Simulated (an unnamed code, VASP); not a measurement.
## Two plane-wave programs on Mn2V2O7

```
Mn V O
1.0
     3.31972    4.30788    0.00000
     3.31972   -4.30788    0.00000
     1.15389    0.00000   -4.76961
Mn V O
2 2 7
Direct
  0.31100 0.68900 0.50000
  0.68900 0.31100 0.50000
  0.23900 0.23900 0.09700
  0.76100 0.76100 0.90300
  0.00000 0.00000 0.00000
  0.41000 0.41000 0.78100
  0.59000 0.59000 0.21900
  0.39200 0.07000 0.28600
  0.93000 0.60800 0.71400
  0.60800 0.93000 0.71400
  0.07000 0.39200 0.28600
```

Alike in both runs: task single point; functional r2SCAN; k mesh 5 × 5 × 6; no spin polarisation.

|  | VASP | unnamed code |
| --- | --- | --- |
| version | VASP 6.6.1 | unnamed code |
| potentials or method | VASP PAW PBE potentials, release 64 (Mn_pv, V_sv, O) | PAW plane waves |
| plane-wave cutoff (eV) | 660 | 500 |
| occupations | methfessel-paxton of order 1, width 0.202 eV | cold, width 0.202 eV |
| valence electrons in the cell | 94 | 98 |

|  | VASP | unnamed code | unnamed code less VASP |
| --- | --- | --- | --- |
| pressure (GPa) | -2.7 | -3.7 | -1.00 |
| traceless stress, the component that is largest in VASP (GPa) | -9.58 | -8.96 | +0.621 |
| rms of the force components (eV/Å) | 1.550 | 1.454 | -0.0957 |

VASP's potentials were made for PBE, not for r2SCAN. Atom by atom the forces differ by 0.105 eV/Å (rms over components). VASP's potentials hold 94 valence electrons a cell and the unnamed code's 98, so a difference there can come from the potentials and not from the codes.
